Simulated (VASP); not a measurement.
Br, 1 atom in the cell. The structure is tetragonal, space group I4/mmm (No. 139). The conventional cell has a = 2.884 Å, b = 2.884 Å, c = 7.249 Å, α = 90.00°, β = 90.00°, γ = 90.00°. Br (site symmetry 4/mmm) has 4 Br at 2.88 Å within 3.8 Å. 

```yaml
Program: VASP 6.6.1
Task: single point
Functional: revpbe exchange, lda correlation
Potentials_or_basis: VASP PAW PBE potentials, release 64 (Br)
Cutoff: 500 eV
k_mesh: 10 × 10 × 10
Occupations: gaussian, width 0.025 eV
Spin: non-collinear spin, typed start
Starting_moments: "[[0.0, 0.0, 0.5]] μB"
Dipole_correction: no
Further_INCAR_settings: ALGO = Normal; EDIFF = 1e-06; NBANDS = 18
```

Potentials or basis: VASP PAW PBE potentials, release 64 (Br).

Launch:

```sh
$ cat potpaw_PBE.64/Br/POTCAR > POTCAR
$ mpirun -np 1 vasp_ncl > vasp.out
```

Hardware: 1 thread of Intel(R) Xeon(R) Platinum 8488C (Sapphire Rapids) (shared host).

Task: Estimate the wall time of this run.

Result: Wall time 2.6 min on 1 thread of Intel(R) Xeon(R) Platinum 8488C (Sapphire Rapids), with other jobs on the host, peak memory 0.33 GiB. Counts: scf iterations 13, k points 144.
